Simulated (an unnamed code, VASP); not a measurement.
# SiC in VASP and in the unnamed code

The input INCAR:

```
  ALGO = Fast
  DIPOL = 0.5 0.5 0.451
  EDIFF = 1E-7
  ENCUT = 520
  GGA = PE
  IDIPOL = 3
  ISIF = 2
  ISMEAR = 0
  IVDW = 12
  LASPH = True
  LCHARG = False
  LDIPOL = True
  LREAL = Auto
  LWAVE = False
  NBANDS = 106
  NELM = 60
  PREC = Accurate
  SIGMA = 0.05
```

The input KPOINTS:

```
k-points
0
Gamma
  3 2 1
```

File POSCAR:

```
SiC
1.0
    6.1499993395      0.0000000000      0.0000000000
    0.0000000000      8.6974124746      0.0000000000
    0.0000000000      0.0000000000     24.5431993395
Si C
20 20
Direct
    0.2500000000      0.7500000000      0.3259558744
    0.2500000000      0.2500000000      0.3259558744
    0.7500000000      0.7500000000      0.3259558744
    0.7500000000      0.2500000000      0.3259558744
    0.5000000000      0.5000000000      0.3886005122
    0.5000000000      0.0000000000      0.3886005122
    0.0000000000      0.5000000000      0.3886005122
    0.0000000000      0.0000000000      0.3886005122
    0.7500053557      0.2470471457      0.4513088141
    0.7500040009      0.7456591337      0.4504485785
    0.2500040890      0.2456583603      0.4504480627
    0.2500044113      0.7470463712      0.4513088401
    0.0011817541     -0.0016968903      0.5157519828
   -0.0011638179      0.4983058565      0.5157545140
    0.4988355438     -0.0016951508      0.5157528415
    0.5011824195      0.4983048848      0.5157521545
    0.2500143167      0.7353161611      0.5737459810
    0.2500086249      0.2211833410      0.5661017426
    0.7500115054      0.7211815610      0.5661033925
    0.7500125852      0.2353127696      0.5737453788
    0.5000000000      0.1250000000      0.3259558744
    0.5000000000      0.6250000000      0.3259558744
    0.0000000000      0.1250000000      0.3259558744
    0.0000000000      0.6250000000      0.3259558744
    0.7500000000      0.8750000000      0.3886005122
    0.7500000000      0.3750000000      0.3886005122
    0.2500000000      0.8750000000      0.3886005122
    0.2500000000      0.3750000000      0.3886005122
    0.0003445209      0.6222401674      0.4519443690
   -0.0003362804      0.1222392766      0.4519436453
    0.4996640909      0.6222395976      0.4519436616
    0.5003460432      0.1222405519      0.4519438705
    0.2500080044      0.3754925384      0.5143647163
    0.2500099817      0.8731913364      0.5141837977
    0.7500100177      0.3731916574      0.5141846165
    0.7500077450      0.8754907520      0.5143659336
    0.5004833048      0.1227660124      0.5783705989
    0.4995397311      0.6227638922      0.5783707567
   -0.0004612357      0.1227636474      0.5783701427
    0.0004866678      0.6227679792      0.5783721993
```

Input for the unnamed code:

```yaml
crystal:
  lattice:
    - [6.1499993395, 0.0, 0.0]
    - [0.0, 8.6974124746, 0.0]
    - [0.0, 0.0, 24.5431993395]
  atoms:
    - { symbol: Si, position: [0.25, 0.75, 0.3259558744] }
    - { symbol: Si, position: [0.25, 0.25, 0.3259558744] }
    - { symbol: Si, position: [0.75, 0.75, 0.3259558744] }
    - { symbol: Si, position: [0.75, 0.25, 0.3259558744] }
    - { symbol: C, position: [0.5, 0.125, 0.3259558744] }
    - { symbol: C, position: [0.5, 0.625, 0.3259558744] }
    - { symbol: C, position: [0.0, 0.125, 0.3259558744] }
    - { symbol: C, position: [0.0, 0.625, 0.3259558744] }
    - { symbol: Si, position: [0.5, 0.5, 0.3886005122] }
    - { symbol: Si, position: [0.5, 0.0, 0.3886005122] }
    - { symbol: Si, position: [0.0, 0.5, 0.3886005122] }
    - { symbol: Si, position: [0.0, 0.0, 0.3886005122] }
    - { symbol: C, position: [0.75, 0.875, 0.3886005122] }
    - { symbol: C, position: [0.75, 0.375, 0.3886005122] }
    - { symbol: C, position: [0.25, 0.875, 0.3886005122] }
    - { symbol: C, position: [0.25, 0.375, 0.3886005122] }
    - { symbol: Si, position: [0.7500053557, 0.2470471457, 0.4513088141] }
    - { symbol: Si, position: [0.7500040009, 0.7456591337, 0.4504485785] }
    - { symbol: Si, position: [0.250004089, 0.2456583603, 0.4504480627] }
    - { symbol: Si, position: [0.2500044113, 0.7470463712, 0.4513088401] }
    - { symbol: C, position: [0.0003445209, 0.6222401674, 0.451944369] }
    - { symbol: C, position: [-0.0003362804, 0.1222392766, 0.4519436453] }
    - { symbol: C, position: [0.4996640909, 0.6222395976, 0.4519436616] }
    - { symbol: C, position: [0.5003460432, 0.1222405519, 0.4519438705] }
    - { symbol: Si, position: [0.0011817541, -0.0016968903, 0.5157519828] }
    - { symbol: Si, position: [-0.0011638179, 0.4983058565, 0.515754514] }
    - { symbol: Si, position: [0.4988355438, -0.0016951508, 0.5157528415] }
    - { symbol: Si, position: [0.5011824195, 0.4983048848, 0.5157521545] }
    - { symbol: C, position: [0.2500080044, 0.3754925384, 0.5143647163] }
    - { symbol: C, position: [0.2500099817, 0.8731913364, 0.5141837977] }
    - { symbol: C, position: [0.7500100177, 0.3731916574, 0.5141846165] }
    - { symbol: C, position: [0.750007745, 0.875490752, 0.5143659336] }
    - { symbol: Si, position: [0.2500143167, 0.7353161611, 0.573745981] }
    - { symbol: Si, position: [0.2500086249, 0.221183341, 0.5661017426] }
    - { symbol: Si, position: [0.7500115054, 0.721181561, 0.5661033925] }
    - { symbol: Si, position: [0.7500125852, 0.2353127696, 0.5737453788] }
    - { symbol: C, position: [0.5004833048, 0.1227660124, 0.5783705989] }
    - { symbol: C, position: [0.4995397311, 0.6227638922, 0.5783707567] }
    - { symbol: C, position: [-0.0004612357, 0.1227636474, 0.5783701427] }
    - { symbol: C, position: [0.0004866678, 0.6227679792, 0.5783721993] }
basis:
  ecutwfc: 420
kpoints:
  mp_grid: { grid: [3, 2, 1] }
hamiltonian:
  xc: pbe
  dispersion: d3bj
scf:
  occupations: { method: gaussian, width: 0.05 }
output:
  forces: true
  eigenvalues: true
  write_density: true
  volumetric_format: npy
efield:
  axis: 3
  dipole_correction: true
  ramp_width: 0.04
```

Alike in both runs: task single point; functional PBE; dispersion D3(BJ); k mesh 3 × 2 × 1; occupations gaussian, width 0.05 eV; no spin polarisation.

```csv
,VASP,unnamed code
version,VASP 6.6.1,unnamed code
potentials or method,"VASP PAW PBE potentials, release 64 (Si, C)","scalar-relativistic, plane waves, PAW"
plane-wave cutoff (eV),520,420
valence electrons in the cell,160,160
```

|  | VASP | unnamed code | unnamed code less VASP |
| --- | --- | --- | --- |
| gap on the k mesh at the Fermi level (eV) | none | none | - |
| rms of the force components (eV/Å) | 0.795 | 0.797 | +0.0023 |

A gap of «none» marks a metal or a gap that the smearing closes. The unnamed code's warnings: structure snapped to symmetry.

The k mesh is coarse, so the values compare programs but aren't converged.

How long it took:

- unnamed code: 19 s of wall time on 4 threads of an Intel Xeon Platinum 8488C (Sapphire Rapids), started by `dft run input.yaml --threads 4 --pin off --max-ram 10240MiB --backend cpu --events-out ev --progress --plain --runs-dir out`.

Each run was timed once on a shared host, so it is rough. A time includes anything else that the run computed. The unnamed code was a development build.
